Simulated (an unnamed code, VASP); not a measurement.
Cu3Pd in VASP and in the unnamed code

```
Cu Pd
1.0
     3.69700    0.00000    0.00000
     0.00000    3.69700    0.00000
     0.00000    0.00000    3.73218
Cu Pd
3 1
Direct
  0.00000 0.50000 0.50000
  0.50000 0.00000 0.50000
  0.50000 0.50000 0.00000
  0.00000 0.00000 0.00000
```

Change from the starting cell: zz strain of +2 %, crystal datasets.

Alike in both runs: task electric field gradients; functional PBEsol; k mesh 11 × 11 × 11; occupations fermi-dirac, width 0.05 eV; no spin polarisation.

|  | VASP | unnamed code |
| --- | --- | --- |
| version | VASP 6.6.1 | unnamed code |
| potentials or method | VASP PAW PBE potentials, release 64 (Cu, Pd), cutoff 520 eV | all-electron PAW with datasets made for the crystal, scalar-relativistic |

VASP gave:

```
pressure (GPa)                                                : -6.5
traceless stress, the component that is largest in VASP (GPa) : -0.37
size of Vzz on the site where it differs most (V/Å²)          : 26.2
```

Task: What did the unnamed code give for the same quantities?

Result: Pressure (GPa): -7.0; traceless stress, the component that is largest in VASP (GPa): -0.38; size of Vzz on the site where it differs most (V/Å²): 25.2.

VASP's potentials were made for PBE, not for PBEsol. The unnamed code ran all-electron here, and VASP with PAW potentials.

Cost of the runs:

- unnamed code: 31 s of wall time on 1 thread of an Intel Xeon 6975P-C (Granite Rapids), started by `dft run input.yaml --threads 1 --pin off --max-ram 4096MiB --backend cpu --events-out ev --progress --plain --runs-dir out`.

Each run was timed once on a host shared with other jobs, which can slow it. A run may also have computed things that aren't shown. The unnamed code was a development build. These times show the scale of the cost.
